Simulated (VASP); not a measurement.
# AlCo (Cmmm) in VASP: notebook, part 2 of 2

VASP 6.6.1. Earlier steps stand in the parts before.

**5. Single point, PBE (atoms displaced along a vibrational mode)**

File INCAR:

```
PREC     = Accurate       # precision mode
ENCUT    = 520            # plane-wave cutoff, eV
EDIFF    = 1E-6           # SCF threshold, eV
ISMEAR   = 0              # smearing method
SIGMA    = 0.15           # smearing width, eV
LREAL    = F              # projectors in reciprocal space
LASPH    = T              # aspherical terms in the spheres
NELM     = 60             # most SCF steps
ALGO     = Fast           # electronic algorithm
ISIF     = 2              # what is computed and relaxed
LWAVE    = F              # write WAVECAR
LCHARG   = F              # write CHGCAR
GGA      = PE             # functional
NBANDS   = 20             # bands
```

File KPOINTS:

```
regular mesh
0
Gamma
  22 16 16
```

File POSCAR:

```
AlCo
1.0
   -2.8519023960      0.0000000000      0.0000000000
    0.0000000000      2.8519023960      2.8519023960
    0.0000000000      2.8519023960     -2.8519023960
Al Co
2 2
Direct
    0.0000000000      0.0332069935     -0.0332069935
    0.0000000000      0.4667930065      0.5332069935
    0.5000000000      0.5394473528      0.0394473528
    0.5000000000     -0.0394473528      0.4605526472
```

Potentials or basis: VASP PAW PBE potentials, release 64 (Al, Co).

The run is started by

```sh
$ cat potpaw_PBE.64/Al/POTCAR potpaw_PBE.64/Co/POTCAR > POTCAR
$ mpirun -np 1 vasp_std > vasp.out
```

OUTCAR:

```text
PREC = Accurate
   ENCUT = 520
   EDIFF = 1E-6
   ISMEAR = 0
   LREAL = F
   LASPH = T
   NELM = 60
   ISIF = 2
   GGA = PE

 ion  position               nearest neighbor table
   1  0.000  0.033  0.967-   3 2.47   4 2.47   3 2.47   4 2.47   2 2.47   3 2.51   3 2.51   4 2.51
                             4 2.51   2 2.88   2 2.88   2 3.23
   2  0.000  0.467  0.533-   3 2.47   4 2.47   3 2.47   4 2.47   1 2.47   3 2.51   3 2.51   4 2.51
                             4 2.51   1 2.88   1 2.88   1 3.23
   3  0.500  0.539  0.039-   4 2.40   2 2.47   1 2.47   1 2.47   2 2.47   2 2.51   1 2.51   2 2.51
                             1 2.51   4 2.89   4 2.89
   4  0.500  0.961  0.461-   3 2.40   2 2.47   1 2.47   1 2.47   2 2.47   2 2.51   1 2.51   1 2.51
                             2 2.51   3 2.89   3 2.89

  LATTYP: Found a simple tetragonal cell.
 ALAT       =     4.0331990470
 C/A-ratio  =     0.7071067812

  Lattice vectors:

 A1 = (   0.0000000000,   2.8519023960,   2.8519023960)
 A2 = (   0.0000000000,   2.8519023960,  -2.8519023960)
 A3 = (  -2.8519023960,   0.0000000000,   0.0000000000)

Analysis of symmetry for initial positions (statically):
=====================================================================
 Subroutine PRICEL returns:
 Original cell was already a primitive cell.

 Routine SETGRP: Setting up the symmetry group for a
 simple tetragonal supercell.

 Subroutine GETGRP returns: Found  8 space group operations
 (whereof  4 operations were pure point group operations)
 out of a pool of 16 trial point group operations.

The static configuration has the point symmetry C_2v.
 The point group associated with its full space group is D_2h.

Analysis of symmetry for dynamics (positions and initial velocities):
=====================================================================
 Subroutine PRICEL returns:
 Original cell was already a primitive cell.

 Routine SETGRP: Setting up the symmetry group for a
 simple tetragonal supercell.

 Subroutine GETGRP returns: Found  8 space group operations
 (whereof  4 operations were pure point group operations)
 out of a pool of 16 trial point group operations.

The dynamic configuration has the point symmetry C_2v.
 The point group associated with its full space group is D_2h.

 Subroutine INISYM returns: Found  8 space group operations
 (whereof  4 operations are pure point group operations),
 and found     1 'primitive' translations

----------------------------------------------------------------------------------------

                                     Primitive cell

  volume of cell :      46.3910

  direct lattice vectors                    reciprocal lattice vectors
    -2.851902396  0.000000000  0.000000000    -0.350643136  0.000000000  0.000000000
     0.000000000  2.851902396  2.851902396     0.000000000  0.175321568  0.175321568
     0.000000000  2.851902396 -2.851902396     0.000000000  0.175321568 -0.175321568

  length of vectors
     2.851902396  4.033199047  4.033199047     0.350643136  0.247942139  0.247942139

  position of ions in fractional coordinates (direct lattice)
     0.000000000  0.033206994  0.966793006
     0.000000000  0.466793006  0.533206994
     0.500000000  0.539447353  0.039447353
     0.500000000  0.960552647  0.460552647

  ion indices of the primitive-cell ions
   primitive index   ion index
                 1           1
                 2           2
                 3           3
                 4           4

----------------------------------------------------------------------------------------

 KPOINTS: regular mesh

Automatic generation of k-mesh.
 Grid dimensions read from file:
 generate k-points for:   22   16   16

 Generating k-lattice:

  Cartesian coordinates                     Fractional coordinates (reciprocal lattice)
    -0.015938324  0.000000000  0.000000000     0.045454545  0.000000000  0.000000000
     0.000000000  0.010957598  0.010957598     0.000000000  0.062500000  0.000000000
     0.000000000  0.010957598 -0.010957598     0.000000000  0.000000000  0.062500000

  Length of vectors
     0.015938324  0.015496384  0.015496384

  Shift w.r.t. Gamma in fractional coordinates (k-lattice)
     0.000000000  0.000000000  0.000000000

 Subroutine IBZKPT returns following result:
 ===========================================

 Found    876 irreducible k-points:

 Following reciprocal coordinates:
            Coordinates               Weight
  0.000000  0.000000  0.000000      1.000000
  0.045455  0.000000  0.000000      2.000000
  0.090909  0.000000  0.000000      2.000000
  0.136364  0.000000  0.000000      2.000000
  0.181818  0.000000  0.000000      2.000000
  0.227273  0.000000  0.000000      2.000000
[... 16 lines left out ...]
  0.454545  0.062500  0.000000      8.000000
  0.500000  0.062500  0.000000      4.000000
 [... further k-points ...]
   k-points           NKPTS =    876   k-points in BZ     NKDIM =    876   number of bands    NBANDS=     20
   number of dos      NEDOS =    301   number of ions     NIONS =      4
   total plane-waves  NPLWV =  21600
   dimension x,y,z NGX =    24 NGY =   30 NGZ =   30
   dimension x,y,z NGXF=    48 NGYF=   60 NGZF=   60
   ions per type =               2   2
   NGX,Y,Z   is equivalent  to a cutoff of  13.99, 12.37, 12.37 a.u.
   NGXF,Y,Z  is equivalent  to a cutoff of  27.98, 24.73, 24.73 a.u.
 SYSTEM =  unknown system
   PREC   = accura    normal or accurate (medium, high low for compatibility)
   ISTART =      0    job   : 0-new  1-cont  2-samecut
   ICHARG =      2    charge: 1-file 2-atom 10-const
   ISPIN  =      1    spin polarized calculation?
   LNONCOLLINEAR =      F non collinear calculations
   LSORBIT =      F    spin-orbit coupling
   LASPH  =      T    aspherical Exc in radial PAW
   ENCUT  =  520.0 eV  38.22 Ry    6.18 a.u.   5.30  7.50  7.50*2*pi/ulx,y,z
   NELM   =     60;   NELMIN=  2; NELMDL= -5     # of ELM steps
   EDIFF  = 0.1E-05   stopping-criterion for ELM
   LREAL  =      F    real-space projection
[... 7 lines left out ...]
   TEBEG  =    0.0;   TEEND  =   0.0 temperature during run
   PSTRESS=    0.0 pullay stress
   NELECT =      24.0000    total number of electrons
   NUPDOWN=      -1.0000    fix difference up-down
   EMIN   =  10.00;   EMAX   =-10.00  energy-range for DOS
   EFERMI =   0.00;   METHOD = LEGACY
   ISMEAR =     0;   SIGMA  =   0.15  broadening in eV -4-tet -1-fermi 0-gaus
   EFERMI_NEDOS =   21; number of points for ismear=-14 and -15
   IALGO  =     68    algorithm
   IMIX   =      4    mixing-type and parameters
     AMIX     =   0.40;   BMIX     =  1.00
     AMIX_MAG =   1.60;   BMIX_MAG =  1.00
  volume/ion in A,a.u.               =      11.60        78.27
  Fermi-wavevector in a.u.,A,eV,Ry     =   1.314218  2.483511 23.499543  1.727168
  Thomas-Fermi vector in A             =   2.444486
   LORBIT       =      0    0 simple, 1 ext, 2 COOP (PROOUT), +10 PAW based schemes
   GGA     = PE    functional components
   LHFCALC =     F    Hartree Fock is set to
   AEXX    =    0.0000 exact exchange contribution
   IVDW    =     0    specifies the selected vdW correction
   LEPSILON=     F    determine dielectric tensor
   LRPA    =     F    only Hartree local field effects (RPA)
 non-spin polarized calculation
 RMM-DIIS sequential band-by-band and
 Gauss-broadening in eV      SIGMA  =   0.15
  energy-cutoff  :      520.00
  volume of cell :       46.39
 maximum number of plane-waves:      1270
 NGX is ok and might be reduce to    24
   NGX = 11   NGY = 15   NGZ = 15

 number of electron      24.0000003 magnetization

 Free energy of the ion-electron system (eV)
  ---------------------------------------------------
  ext. energy  EPLUGINS =         0.00000000
  ---------------------------------------------------
  free energy    TOTEN  =       -23.44080759 eV

  energy without entropy =      -23.41225256  energy(sigma->0) =      -23.42653007

 E-fermi :  10.5172     XC(G=0): -12.2492

 val. band max:       10.5166064570   @ k =   0.1364  -0.1250   0.1875
 cond. band min:      10.5172629711   @ k =   0.2273   0.4375   0.4375
 fundamental gap:      0.0006565142
 Fermi energy:        10.5172467959

 k-point     1 :       0.0000    0.0000    0.0000
  band No.  band energies     occupation
      1      -0.5373      2.00000
      2       5.3834      2.00000
      3       7.3042      2.00000
      4       7.6271      2.00000
      5       7.7259      2.00000
      6       7.7322      2.00000
[... 12 lines left out ...]
     19      18.7736      0.00000
[... 513 lines left out ...]
      4       6.7250      2.00000
      5       6.8522      2.00000
      6       8.2288      2.00000
[... 12 lines left out ...]
     19      16.0054      0.00000
     20      18.4706      0.00000

 [... further k-points ...]
[... 5 lines left out ...]
  --------------------------------------------------------------------------------------
  -------------------------------------------------------------------------------------
  Total       -0.9209771      1.2642064      3.1554585      0.0000000      0.0000000      0.0000000
  in kB      -31.8072007     43.6610915    108.9780647      0.0000000      0.0000000      0.0000000
  external PRESSURE =      40.2773185 kB  Pullay stress =       0.0000000 kB

 VOLUME and BASIS-vectors are now :
 -----------------------------------------------------------------------------
  energy-cutoff  :      520.00
  volume of cell :       46.39
      direct lattice vectors                 reciprocal lattice vectors
    -2.851902396  0.000000000  0.000000000    -0.350643136  0.000000000  0.000000000
     0.000000000  2.851902396  2.851902396     0.000000000  0.175321568  0.175321568
     0.000000000  2.851902396 -2.851902396     0.000000000  0.175321568 -0.175321568

 POSITION                                       TOTAL-FORCE (eV/Angst)
 -----------------------------------------------------------------------------------
      0.00000      2.85190     -2.66250         0.000000      0.000000     -1.057201
      0.00000      2.85190     -0.18941         0.000000      0.000000      1.057201
     -1.42595      1.65095      1.42595         0.000000     -1.739053     -0.000000
     -1.42595      4.05285      1.42595         0.000000      1.739053     -0.000000
 -----------------------------------------------------------------------------------
    total drift:                               -0.000000     -0.000000     -0.000000

  FREE ENERGIE OF THE ION-ELECTRON SYSTEM (eV)
  ---------------------------------------------------
  free  energy   TOTEN  =       -23.4408075907 eV

  energy  without entropy=      -23.4122525562  energy(sigma->0) =      -23.42653007
```

Wall time 18 min (1 thread of Oxide Virtual Turin-like, shared host); peak memory 0.71 GiB.

What came out:

| Quantity | Value |
| --- | --- |
| Free energy | -23.4408 eV |
| Pressure | 4.0 GPa |
| Largest force | 1.739 eV/Å |
| Band gap on the k mesh | zero (bands 12 and 13 overlap by 0.91 eV) |

Forces on the atoms (eV/Å):
```
Al   0.000  0.000 -1.057
Al   0.000  0.000  1.057
Co   0.000 -1.739  0.000
Co   0.000  1.739  0.000
```

Caveat: the cell differs from its parent crystal (atoms displaced along a vibrational mode); the stress differs along the axes, from -3 to 11 GPa; the run has no spin polarisation; forces of over 1 eV/Å act on the atoms, so gaps and moduli don't describe the material at rest.

**6. The runs side by side**

```csv
cell,further INCAR settings,gap on the mesh (eV),pressure (GPa),largest force (eV/Å)
"as given, atomic positions A",ALGO = Fast; EDIFF = 1e-06; NBANDS = 20,none,5.9,2.08
"as given, atomic positions B",ALGO = Fast; EDIFF = 1e-07; NBANDS = 20,none,2.7,1.43
"as given, atomic positions C",ALGO = Fast; EDIFF = 1e-07; NBANDS = 20,none,8.0,2.49
"as given, atomic positions D",ALGO = Fast; EDIFF = 1e-06; NBANDS = 20,none,4.0,1.74
```

Alike in all rows: task single point; level PBE; potentials or basis VASP PAW PBE potentials, release 64 (Al, Co); no spin polarisation; k mesh 22 × 16 × 16; cutoff (eV) 520; smearing gaussian 0.15 eV.

Caveats: the run has no spin polarisation; forces of over 1 eV/Å act on the atoms, so gaps and moduli don't describe the material at rest; the stress differs along the axes, from -4 to 15 GPa (at least some runs); the stress differs along the axes, from -2 to 7 GPa (at least some runs); the stress differs along the axes, from -5 to 20 GPa (at least some runs); the stress differs along the axes, from -3 to 11 GPa (at least some runs).

Absolute energies hang on the potentials; compare differences alone.
